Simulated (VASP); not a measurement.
# Si2W (I4/mmm) in VASP: a series of runs

The runs below take Si2W through electric field gradients, with PBEsol.

Program: VASP 6.6.1. These are calculated values, not measurements. Logs are shortened: lines on timing, memory, paths and dates and some standing lists are left out, and cuts for length are marked.

## Step 1: The cell of the first run

The structure is tetragonal, space group I4/mmm (No. 139). Conventional cell: a = 3.146 Å, b = 3.146 Å, c = 7.719 Å, α = 90.00°, β = 90.00°, γ = 90.00°. Within 3.4 Å of Si (site symmetry 4mm) lie 9 Si at 2.57 to 3.15 Å and 5 W at 2.57 Å. Within 3.4 Å of W (site symmetry 4/mmm) lie 10 Si at 2.57 Å and 4 W at 3.15 Å.

## Step 2: Electric field gradients, PBEsol (12.74 Å³/atom)

Contents of INCAR:

```
PREC     = Accurate       # precision mode
ENCUT    = 520            # plane-wave cutoff, eV
EDIFF    = 1E-8           # SCF threshold, eV
ISMEAR   = -1             # smearing method
SIGMA    = 0.03           # smearing width, eV
LREAL    = False          # projectors in reciprocal space
LASPH    = True           # aspherical terms in the spheres
NELM     = 80             # most SCF steps
ALGO     = Normal         # electronic algorithm
ISIF     = 2              # what is computed and relaxed
LWAVE    = False          # write WAVECAR
LCHARG   = False          # write CHGCAR
GGA      = PS             # functional
LEFG     = True         
NBANDS   = 18             # bands
```

Contents of KPOINTS:

```
Automatic mesh
0
Gamma
  18 18 18
```

Contents of POSCAR:

```
Si2W
1.0
   -1.5732152906      1.5732152906      3.8595692683
    1.5732152906     -1.5732152906      3.8595692683
    1.5732152906      1.5732152906     -3.8595692683
Si W
2 1
Direct
    0.3330000000      0.3330000000      0.0000000000
    0.6670000000      0.6670000000      0.0000000000
    0.0000000000      0.0000000000      0.0000000000
```

Potentials or basis: VASP PAW PBE potentials, release 64 (Si, W_sv).

The run is started by

```console
$ cat potpaw_PBE.64/Si/POTCAR potpaw_PBE.64/W_sv/POTCAR > POTCAR
$ mpirun -np 1 vasp_std > vasp.out
```

OUTCAR:

```text
PREC = Accurate
   ENCUT = 520
   EDIFF = 1E-8
   ISMEAR = -1
   LREAL = False
   LASPH = True
   NELM = 80
   ISIF = 2
   GGA = PS

 ion  position               nearest neighbor table
   1  0.333  0.333  0.000-   2 2.57   2 2.57   2 2.57   2 2.57   3 2.57   3 2.57   3 2.57   3 2.57
                             3 2.57   2 2.58
   2  0.667  0.667  0.000-   1 2.57   1 2.57   1 2.57   1 2.57   3 2.57   3 2.57   3 2.57   3 2.57
                             3 2.57   1 2.58
   3  0.000  0.000  0.000-   1 2.57   2 2.57   2 2.57   1 2.57   2 2.57   2 2.57   2 2.57   1 2.57
                             1 2.57   1 2.57

  LATTYP: Found a body centered tetragonal cell.
 ALAT       =     3.1464305812
 C/A-ratio  =     2.4533001245

  Lattice vectors:

 A1 = (  -1.5732152906,   1.5732152906,   3.8595692683)
 A2 = (   1.5732152906,  -1.5732152906,   3.8595692683)
 A3 = (   1.5732152906,   1.5732152906,  -3.8595692683)

Analysis of symmetry for initial positions (statically):
=====================================================================
 Subroutine PRICEL returns:
 Original cell was already a primitive cell.

 Routine SETGRP: Setting up the symmetry group for a
 body centered tetragonal supercell.

 Subroutine GETGRP returns: Found 16 space group operations
 (whereof 16 operations were pure point group operations)
 out of a pool of 16 trial point group operations.

The static configuration has the point symmetry D_4h.

Analysis of symmetry for dynamics (positions and initial velocities):
=====================================================================
 Subroutine PRICEL returns:
 Original cell was already a primitive cell.

 Routine SETGRP: Setting up the symmetry group for a
 body centered tetragonal supercell.

 Subroutine GETGRP returns: Found 16 space group operations
 (whereof 16 operations were pure point group operations)
 out of a pool of 16 trial point group operations.

The dynamic configuration has the point symmetry D_4h.

 Subroutine INISYM returns: Found 16 space group operations
 (whereof 16 operations are pure point group operations),
 and found     1 'primitive' translations

----------------------------------------------------------------------------------------

                                     Primitive cell

  volume of cell :      38.2098

  direct lattice vectors                    reciprocal lattice vectors
    -1.573215291  1.573215291  3.859569268     0.000000000  0.317820455  0.129548135
     1.573215291 -1.573215291  3.859569268     0.317820455  0.000000000  0.129548135
     1.573215291  1.573215291 -3.859569268     0.317820455  0.317820455  0.000000000

  length of vectors
     4.454917243  4.454917243  4.454917243     0.343209209  0.343209209  0.449465998

  position of ions in fractional coordinates (direct lattice)
     0.333000000  0.333000000  0.000000000
     0.667000000  0.667000000  0.000000000
     0.000000000  0.000000000  0.000000000

  ion indices of the primitive-cell ions
   primitive index   ion index
                 1           1
                 2           2
                 3           3

----------------------------------------------------------------------------------------

 KPOINTS: Automatic mesh

Automatic generation of k-mesh.
 Grid dimensions read from file:
 generate k-points for:   18   18   18

 Generating k-lattice:

  Cartesian coordinates                     Fractional coordinates (reciprocal lattice)
     0.000000000  0.017656692  0.007197119     0.055555556  0.000000000 -0.000000000
     0.017656692  0.000000000  0.007197119     0.000000000  0.055555556 -0.000000000
     0.017656692  0.017656692  0.000000000     0.000000000  0.000000000  0.055555556

  Length of vectors
[... 38 lines left out ...]
   number of dos      NEDOS =    301   number of ions     NIONS =      3
   total plane-waves  NPLWV =  46656
   dimension x,y,z NGX =    36 NGY =   36 NGZ =   36
   dimension x,y,z NGXF=    72 NGYF=   72 NGZF=   72
   ions per type =               2   1
   NGX,Y,Z   is equivalent  to a cutoff of  13.43, 13.43, 13.43 a.u.
   NGXF,Y,Z  is equivalent  to a cutoff of  26.87, 26.87, 26.87 a.u.
 SYSTEM =  unknown system
   PREC   = accura    normal or accurate (medium, high low for compatibility)
   ISTART =      0    job   : 0-new  1-cont  2-samecut
   ICHARG =      2    charge: 1-file 2-atom 10-const
   ISPIN  =      1    spin polarized calculation?
   LNONCOLLINEAR =      F non collinear calculations
   LSORBIT =      F    spin-orbit coupling
   LASPH  =      T    aspherical Exc in radial PAW
   ENCUT  =  520.0 eV  38.22 Ry    6.18 a.u.   8.28  8.28  8.28*2*pi/ulx,y,z
   NELM   =     80;   NELMIN=  2; NELMDL= -5     # of ELM steps
   EDIFF  = 0.1E-07   stopping-criterion for ELM
   LREAL  =      F    real-space projection
   EDIFFG = 0.1E-06   stopping-criterion for IOM
   NSW    =      0    number of steps for IOM
   IBRION =     -1    ionic relax: 0-MD 1-quasi-New 2-CG
   NFREE  =      0    steps in history (QN), initial steepest desc. (CG)
   ISIF   =      2    stress and relaxation
   ISYM   =      2    0-nonsym 1-usesym 2-fastsym
   POTIM  = 0.5000    time-step for ionic-motion
   TEBEG  =    0.0;   TEEND  =   0.0 temperature during run
   PSTRESS=    0.0 pullay stress
   NELECT =      22.0000    total number of electrons
   NUPDOWN=      -1.0000    fix difference up-down
   EMIN   =  10.00;   EMAX   =-10.00  energy-range for DOS
   EFERMI =   0.00;   METHOD = LEGACY
   ISMEAR =    -1;   SIGMA  =   0.03  broadening in eV -4-tet -1-fermi 0-gaus
   EFERMI_NEDOS =   21; number of points for ismear=-14 and -15
   IALGO  =     38    algorithm
   IMIX   =      4    mixing-type and parameters
     AMIX     =   0.40;   BMIX     =  1.00
     AMIX_MAG =   1.60;   BMIX_MAG =  1.00
  volume/ion in A,a.u.               =      12.74        85.95
  Fermi-wavevector in a.u.,A,eV,Ry     =   1.361938  2.573690 25.237109  1.854875
  Thomas-Fermi vector in A             =   2.488471
   LORBIT       =      0    0 simple, 1 ext, 2 COOP (PROOUT), +10 PAW based schemes
   GGA     = PS    functional components
   LHFCALC =     F    Hartree Fock is set to
   AEXX    =    0.0000 exact exchange contribution
   IVDW    =     0    specifies the selected vdW correction
   LEPSILON=     F    determine dielectric tensor
   LRPA    =     F    only Hartree local field effects (RPA)
 non-spin polarized calculation
  energy-cutoff  :      520.00
  volume of cell :       38.21
 maximum number of plane-waves:      1048
 NGX is ok and might be reduce to    36

 number of electron      22.0000001 magnetization

 Free energy of the ion-electron system (eV)
  ---------------------------------------------------
  ext. energy  EPLUGINS =         0.00000000
  ---------------------------------------------------
  free energy    TOTEN  =       -26.56579522 eV

  energy without entropy =      -26.56514738  energy(sigma->0) =      -26.56547130

 E-fermi :  12.7000     XC(G=0): -12.8793

 val. band max:       12.6695148104   @ k =  -0.3889  -0.3889   0.3333
 cond. band min:      12.7089407522   @ k =  -0.4444   0.5000   0.2778
 fundamental gap:      0.0394259418
 Fermi energy:        12.6999818175

 k-point     1 :       0.0000    0.0000    0.0000
  band No.  band energies     occupation
      1     -60.9848      2.00000
      2     -25.3249      2.00000
      3     -25.2454      2.00000
      4     -25.2454      2.00000
      5      -1.8765      2.00000
      6       5.4802      2.00000
[... 481 lines left out ...]
      5      -0.9188      2.00000
      6       5.7061      2.00000
[... 10 lines left out ...]
     17      19.4769      0.00000
     18      21.1494      0.00000

 [... further k-points ...]

------------------------ aborting loop because EDIFF is reached ----------------------------------------

  FORCE on cell =-STRESS in cart. coord.  units (eV):
  Direction    XX          YY          ZZ          XY          YZ          ZX
  --------------------------------------------------------------------------------------
  -------------------------------------------------------------------------------------
  Total        3.0632140      3.0632140      2.8546792      0.0000000      0.0000000     -0.0000000
  in kB      128.4436883    128.4436883    119.6996132      0.0000000      0.0000000     -0.0000000
  external PRESSURE =     125.5289966 kB  Pullay stress =       0.0000000 kB

 VOLUME and BASIS-vectors are now :
 -----------------------------------------------------------------------------
  energy-cutoff  :      520.00
  volume of cell :       38.21
      direct lattice vectors                 reciprocal lattice vectors
    -1.573215291  1.573215291  3.859569268     0.000000000  0.317820455  0.129548135
     1.573215291 -1.573215291  3.859569268     0.317820455  0.000000000  0.129548135
     1.573215291  1.573215291 -3.859569268     0.317820455  0.317820455  0.000000000

 POSITION                                       TOTAL-FORCE (eV/Angst)
 -----------------------------------------------------------------------------------
      0.00000      0.00000      2.57047        -0.000000     -0.000000      0.140638
      0.00000      0.00000      5.14867         0.000000      0.000000     -0.140638
      0.00000      0.00000      0.00000         0.000000      0.000000      0.000000
 -----------------------------------------------------------------------------------
    total drift:                                0.000000      0.000000     -0.000000

  FREE ENERGIE OF THE ION-ELECTRON SYSTEM (eV)
  ---------------------------------------------------
  free  energy   TOTEN  =       -26.5657952188 eV

  energy  without entropy=      -26.5651473821  energy(sigma->0) =      -26.56547130

 Electric field gradients (V/A^2)
---------------------------------------------------------------------
 ion       V_xx      V_yy      V_zz      V_xy      V_xz      V_yz
---------------------------------------------------------------------
   1       5.354     5.354   -10.709     0.000    -0.000    -0.000
   2       5.354     5.354   -10.709     0.000    -0.000    -0.000
   3      71.381    71.381  -142.762     0.001     0.000     0.000
---------------------------------------------------------------------

 Electric field gradients after diagonalization (V/A^2)
 (convention: |V_zz| > |V_xx| > |V_yy|)
----------------------------------------------------------------------
 ion       V_xx      V_yy      V_zz     asymmetry (V_yy - V_xx)/ V_zz
----------------------------------------------------------------------
   1       5.354     5.354   -10.709       0.000
   2       5.354     5.354   -10.709       0.000
   3      71.381    71.380  -142.762       0.000
----------------------------------------------------------------------

           NMR quadrupolar parameters

 Cq : quadrupolar parameter    Cq=e*Q*V_zz/h
 eta: asymmetry parameters     (V_yy - V_xx)/ V_zz
 Q  : nuclear electric quadrupole moment in mb (millibarn)
----------------------------------------------------------------------
 ion       Cq(MHz)       eta       Q (mb)
----------------------------------------------------------------------
   1      -0.026       0.000       1.000
   2      -0.026       0.000       1.000
   3      -0.345       0.000       1.000
----------------------------------------------------------------------
```

It took 7.1 min on 1 thread of Intel Xeon 8481C, shared host; peak memory 0.45 GiB.

Results:

| Item | Value |
| --- | --- |
| Free energy | -26.5658 eV |
| Pressure | 12.6 GPa |
| Largest force | 0.141 eV/Å |
| Band gap on the k mesh | zero (bands 11 and 12 overlap by 1.46 eV) |
| Largest electric field gradient by atom | Si -10.7; W -142.8 V/Å² |

Forces in eV/Å, atoms in the order of the input:
```
Si   0.000  0.000  0.141
Si   0.000  0.000 -0.141
W    0.000  0.000  0.000
```

Electric field gradients, principal values (V/Å²):
```csv
atom,least,middle,greatest (by size)
1 Si,5.354,5.354,-10.709
2 Si,5.354,5.354,-10.709
3 W,71.380,71.381,-142.762
```

Caveat: the cell stands under pressure; without QUAD_EFG the Cq values of the log hold for a quadrupole moment of 1 mb, not for the nuclei; the PAW data sets were made with another functional, which shifts forces and pressure a little; spin-orbit coupling is left out, which moves the levels of the heavy elements.

(Continued in part 2 of 2.)

The gap in the log of VASP goes by the Fermi energy; the results here count the filled bands.